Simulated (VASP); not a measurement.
# PtS2 in VASP: further runs

The runs below take PtS2 through single point, relaxation of the atoms, with PBEsol.

Everything below comes from runs of VASP 6.6.1. Logs are shortened: lines on timing, memory, paths and dates and some standing lists are left out, and cuts for length are marked.

**1. The cell of the first run**

The cell holds a slab with vacuum, 3 atoms: a = 3.465 Å, b = 3.465 Å, c = 18.000 Å, α = 90.00°, β = 90.00°, γ = 120.00°.

**2. Single point, PBEsol**

The input, INCAR:

```
PREC = Accurate ; ENCUT = 400
EDIFF = 1E-6 ; ISMEAR = -1
SIGMA = 0.05 ; LREAL = F
LASPH = T ; NELM = 120
ALGO = Normal ; ISIF = 2
LWAVE = F ; LCHARG = T
GGA = PS ; LELF = T
LVHAR = T ; NBANDS = 18
GGA_COMPAT = F ; NELMDL = -8
```

The input, KPOINTS:

```
Automatic mesh
0
Gamma
  9 9 1
```

The input, POSCAR:

```
PtS2
1.0
    3.4651634698     -0.0000002887      0.0000000000
   -1.7325814849      3.0009197375      0.0000000000
    0.0000000000      0.0000000000     18.0000000000
Pt S
1 2
Direct
    0.0000000000      0.0000000000      0.5000000000
    0.3333330000      0.6666670000      0.5699430000
    0.6666670000      0.3333330000      0.4300570000
```

Potentials or basis: VASP PAW PBE potentials, release 64 (Pt, S).

Launch:

```sh
cat potpaw_PBE.64/Pt/POTCAR potpaw_PBE.64/S/POTCAR > POTCAR
mpirun -np 1 vasp_std > vasp.out
```

OUTCAR:

```text
PREC = Accurate
   ENCUT = 400
   EDIFF = 1E-6
   ISMEAR = -1
   LREAL = F
   LASPH = T
   NELM = 120
   ISIF = 2
   GGA = PS
   NELMDL = -8

 ion  position               nearest neighbor table
   1  0.000  0.000  0.500-   2 2.36   3 2.36   3 2.36   2 2.36   3 2.36   2 2.36
   2  0.333  0.667  0.570-   1 2.36   1 2.36   1 2.36
   3  0.667  0.333  0.430-   1 2.36   1 2.36   1 2.36

  LATTYP: Found a hexagonal cell.
 ALAT       =     3.4651634698
 C/A-ratio  =     5.1945601288

  Lattice vectors:

 A1 = (   3.4651634698,  -0.0000002887,   0.0000000000)
 A2 = (  -1.7325814849,   3.0009197375,   0.0000000000)
 A3 = (   0.0000000000,   0.0000000000,  18.0000000000)

Analysis of symmetry for initial positions (statically):
=====================================================================
 Subroutine PRICEL returns:
 Original cell was already a primitive cell.

 Routine SETGRP: Setting up the symmetry group for a
 hexagonal supercell.

 Subroutine GETGRP returns: Found 12 space group operations
 (whereof 12 operations were pure point group operations)
 out of a pool of 24 trial point group operations.

The static configuration has the point symmetry D_3d.

Analysis of symmetry for dynamics (positions and initial velocities):
=====================================================================
 Subroutine PRICEL returns:
 Original cell was already a primitive cell.

 Routine SETGRP: Setting up the symmetry group for a
 hexagonal supercell.

 Subroutine GETGRP returns: Found 12 space group operations
 (whereof 12 operations were pure point group operations)
 out of a pool of 24 trial point group operations.

The dynamic configuration has the point symmetry D_3d.

 Subroutine INISYM returns: Found 12 space group operations
 (whereof 12 operations are pure point group operations),
 and found     1 'primitive' translations

----------------------------------------------------------------------------------------

                                     Primitive cell

  volume of cell :     187.1762

  direct lattice vectors                    reciprocal lattice vectors
     3.465163470 -0.000000289  0.000000000     0.288586688  0.166615570  0.000000000
    -1.732581485  3.000919737  0.000000000     0.000000028  0.333231188  0.000000000
     0.000000000  0.000000000 18.000000000     0.000000000  0.000000000  0.055555556

  length of vectors
     3.465163470  3.465163470 18.000000000     0.333231188  0.333231188  0.055555556

  position of ions in fractional coordinates (direct lattice)
     0.000000000  0.000000000  0.500000000
     0.333333000  0.666667000  0.569943000
     0.666667000  0.333333000  0.430057000

  ion indices of the primitive-cell ions
   primitive index   ion index
                 1           1
                 2           2
                 3           3

----------------------------------------------------------------------------------------

 KPOINTS: Automatic mesh

Automatic generation of k-mesh.
 Grid dimensions read from file:
 generate k-points for:    9    9    1

 Generating k-lattice:

  Cartesian coordinates                     Fractional coordinates (reciprocal lattice)
     0.032065188  0.018512841  0.000000000     0.111111111  0.000000000  0.000000000
     0.000000003  0.037025688  0.000000000     0.000000000  0.111111111  0.000000000
     0.000000000  0.000000000  0.055555556     0.000000000  0.000000000  1.000000000

  Length of vectors
     0.037025688  0.037025688  0.055555556

  Shift w.r.t. Gamma in fractional coordinates (k-lattice)
     0.000000000  0.000000000  0.000000000

 Subroutine IBZKPT returns following result:
 ===========================================

 Found     12 irreducible k-points:

 Following reciprocal coordinates:
            Coordinates               Weight
  0.000000  0.000000  0.000000      1.000000
  0.111111 -0.000000  0.000000      6.000000
  0.222222 -0.000000  0.000000      6.000000
  0.333333 -0.000000  0.000000      6.000000
  0.444444 -0.000000  0.000000      6.000000
  0.111111  0.111111  0.000000      6.000000
  0.222222  0.111111  0.000000     12.000000
  0.333333  0.111111  0.000000     12.000000
  0.444444  0.111111  0.000000      6.000000
  0.222222  0.222222  0.000000      6.000000
  0.333333  0.222222  0.000000     12.000000
  0.333333  0.333333  0.000000      2.000000
   k-points           NKPTS =     12   k-points in BZ     NKDIM =     12   number of bands    NBANDS=     18
   number of dos      NEDOS =    301   number of ions     NIONS =      3
   total plane-waves  NPLWV =  69120
   dimension x,y,z NGX =    24 NGY =   24 NGZ =  120
   dimension x,y,z NGXF=    48 NGYF=   48 NGZF=  240
   ions per type =               1   2
   NGX,Y,Z   is equivalent  to a cutoff of  11.51, 11.51, 11.08 a.u.
   NGXF,Y,Z  is equivalent  to a cutoff of  23.03, 23.03, 22.17 a.u.
 SYSTEM =  unknown system
   PREC   = accura    normal or accurate (medium, high low for compatibility)
   ISTART =      0    job   : 0-new  1-cont  2-samecut
   ICHARG =      2    charge: 1-file 2-atom 10-const
   ISPIN  =      1    spin polarized calculation?
   LNONCOLLINEAR =      F non collinear calculations
   LSORBIT =      F    spin-orbit coupling
   LASPH  =      T    aspherical Exc in radial PAW
   ENCUT  =  400.0 eV  29.40 Ry    5.42 a.u.   5.65  5.65 29.35*2*pi/ulx,y,z
   NELM   =    120;   NELMIN=  2; NELMDL= -8     # of ELM steps
   EDIFF  = 0.1E-05   stopping-criterion for ELM
   LREAL  =      F    real-space projection
   EDIFFG = 0.1E-04   stopping-criterion for IOM
   NSW    =      0    number of steps for IOM
   IBRION =     -1    ionic relax: 0-MD 1-quasi-New 2-CG
   NFREE  =      0    steps in history (QN), initial steepest desc. (CG)
   ISIF   =      2    stress and relaxation
   ISYM   =      2    0-nonsym 1-usesym 2-fastsym
   POTIM  = 0.5000    time-step for ionic-motion
   TEBEG  =    0.0;   TEEND  =   0.0 temperature during run
   PSTRESS=    0.0 pullay stress
   NELECT =      22.0000    total number of electrons
   NUPDOWN=      -1.0000    fix difference up-down
   EMIN   =  10.00;   EMAX   =-10.00  energy-range for DOS
   EFERMI =   0.00;   METHOD = LEGACY
   ISMEAR =    -1;   SIGMA  =   0.05  broadening in eV -4-tet -1-fermi 0-gaus
   EFERMI_NEDOS =   21; number of points for ismear=-14 and -15
   IALGO  =     38    algorithm
   IMIX   =      4    mixing-type and parameters
     AMIX     =   0.40;   BMIX     =  1.00
     AMIX_MAG =   1.60;   BMIX_MAG =  1.00
  volume/ion in A,a.u.               =      62.39       421.04
  Fermi-wavevector in a.u.,A,eV,Ry     =   0.801922  1.515413  8.749622  0.643079
  Thomas-Fermi vector in A             =   1.909501
   LORBIT       =      0    0 simple, 1 ext, 2 COOP (PROOUT), +10 PAW based schemes
   GGA     = PS    functional components
   LHFCALC =     F    Hartree Fock is set to
   AEXX    =    0.0000 exact exchange contribution
   IVDW    =     0    specifies the selected vdW correction
   LEPSILON=     F    determine dielectric tensor
   LRPA    =     F    only Hartree local field effects (RPA)
 non-spin polarized calculation
  energy-cutoff  :      400.00
  volume of cell :      187.18
 maximum number of plane-waves:      3426
 NGX is ok and might be reduce to    24
   NGX = 11   NGY = 11   NGZ = 59

 number of electron      22.0000007 magnetization

 Free energy of the ion-electron system (eV)
  ---------------------------------------------------
  ext. energy  EPLUGINS =         0.00000000
  ---------------------------------------------------
  free energy    TOTEN  =       -16.90936373 eV

  energy without entropy =      -16.90936373  energy(sigma->0) =      -16.90936373

 E-fermi :  -1.8288     XC(G=0):  -3.7830

 val. band max:       -2.7678472311   @ k =   0.1111  -0.0000   0.0000
 cond. band min:      -0.9053997854   @ k =   0.2222  -0.0000   0.0000
 fundamental gap:      1.8624474457
 Fermi energy:        -1.8288303568

 k-point     1 :       0.0000    0.0000    0.0000
  band No.  band energies     occupation
      1     -17.0877      2.00000
      2     -14.7846      2.00000
      3      -8.5052      2.00000
      4      -8.5051      2.00000
      5      -8.3867      2.00000
      6      -5.8104      2.00000
[... 10 lines left out ...]
     17       3.7353      0.00000
     18       5.0950      0.00000

 k-point     2 :       0.1111   -0.0000    0.0000
  band No.  band energies     occupation
      1     -16.9187      2.00000
      2     -14.8119      2.00000
      3      -8.5176      2.00000
      4      -8.4071      2.00000
      5      -8.2273      2.00000
      6      -6.0683      2.00000
[... 10 lines left out ...]
     17       4.1256      0.00000
     18       5.2710      0.00000

 k-point     3 :       0.2222   -0.0000    0.0000
  band No.  band energies     occupation
      1     -16.4494      2.00000
      2     -14.8814      2.00000
      3      -8.4890      2.00000
      4      -8.1832      2.00000
      5      -7.7957      2.00000
      6      -6.8876      2.00000
[... 10 lines left out ...]
     17       4.7599      0.00000
     18       5.5766      0.00000

 k-point     4 :       0.3333   -0.0000    0.0000
  band No.  band energies     occupation
      1     -15.8247      2.00000
      2     -14.9434      2.00000
      3      -8.6782      2.00000
      4      -8.0215      2.00000
      5      -7.7251      2.00000
      6      -7.0408      2.00000
[... 123 lines left out ...]
      4      -8.2199      2.00000
      5      -7.4001      2.00000
      6      -6.8140      2.00000
[... 10 lines left out ...]
     17       6.3483      0.00000
     18       6.5059      0.00000

 k-point    11 :       0.3333    0.2222    0.0000
  band No.  band energies     occupation
      1     -15.1344      2.00000
      2     -14.9620      2.00000
      3      -8.8662      2.00000
      4      -8.2068      2.00000
      5      -7.4880      2.00000
      6      -6.5490      2.00000
[... 10 lines left out ...]
     17       6.6827      0.00000
     18       7.0931      0.00000

 k-point    12 :       0.3333    0.3333    0.0000
  band No.  band energies     occupation
      1     -14.9787      2.00000
      2     -14.9787      2.00000
      3      -8.3645      2.00000
      4      -8.2493      2.00000
      5      -8.2493      2.00000
      6      -6.3854      2.00000
[... 10 lines left out ...]
     17       6.8024      0.00000
     18       7.0741      0.00000

------------------------ aborting loop because EDIFF is reached ----------------------------------------

  FORCE on cell =-STRESS in cart. coord.  units (eV):
  Direction    XX          YY          ZZ          XY          YZ          ZX
  --------------------------------------------------------------------------------------
  -------------------------------------------------------------------------------------
  Total        1.4567077      1.4567077     -0.0446086     -0.0000000     -0.0000000      0.0000000
  in kB       12.4690226     12.4690226     -0.3818375     -0.0000000     -0.0000000      0.0000000
  external PRESSURE =       8.1854026 kB  Pullay stress =       0.0000000 kB

 VOLUME and BASIS-vectors are now :
 -----------------------------------------------------------------------------
  energy-cutoff  :      400.00
  volume of cell :      187.18
      direct lattice vectors                 reciprocal lattice vectors
     3.465163470 -0.000000289  0.000000000     0.288586688  0.166615570  0.000000000
    -1.732581485  3.000919737  0.000000000     0.000000028  0.333231188  0.000000000
     0.000000000  0.000000000 18.000000000     0.000000000  0.000000000  0.055555556

 POSITION                                       TOTAL-FORCE (eV/Angst)
 -----------------------------------------------------------------------------------
      0.00000      0.00000      9.00000        -0.000000      0.000000      0.000000
     -0.00000      2.00061     10.25897        -0.000000     -0.000000     -0.025665
      1.73258      1.00031      7.74103         0.000000     -0.000000      0.025665
 -----------------------------------------------------------------------------------
    total drift:                               -0.000000     -0.000000      0.000000

  FREE ENERGIE OF THE ION-ELECTRON SYSTEM (eV)
  ---------------------------------------------------
  free  energy   TOTEN  =       -16.9093637348 eV

  energy  without entropy=      -16.9093637290  energy(sigma->0) =      -16.90936373
```

Run time: 27 s. Hardware: 1 thread of Intel Xeon 6975P-C (Granite Rapids), shared host; peak memory 0.23 GiB.

What came out:

```
Free energy            : -16.9094 eV
Largest force          : 0.026 eV/Å
Band gap on the k mesh : 1.86 eV, indirect (least direct gap 1.96 eV)
```

Forces on the atoms (eV/Å):
```
Pt   0.000  0.000  0.000
S    0.000  0.000 -0.026
S    0.000  0.000  0.026
```

Levels at points of the mesh, in eV from the valence-band top:
| k point | band 7 | band 8 | band 9 | band 10 | band 11 | band 12 | band 13 | band 14 | band 15 | band 16 |
| --- | --- | --- | --- | --- | --- | --- | --- | --- | --- | --- |
| (0.00, 0.00, 0.00) | -3.04 | -0.93 | -0.84 | -0.14 | -0.14 | 3.40 | 3.40 | 5.52 | 5.79 | 6.32 |

Caveat: the PAW data sets were made with another functional, which shifts forces and pressure a little; spin-orbit coupling is left out, which moves the levels of the heavy elements.

(Part 1 of 2 ends here.)
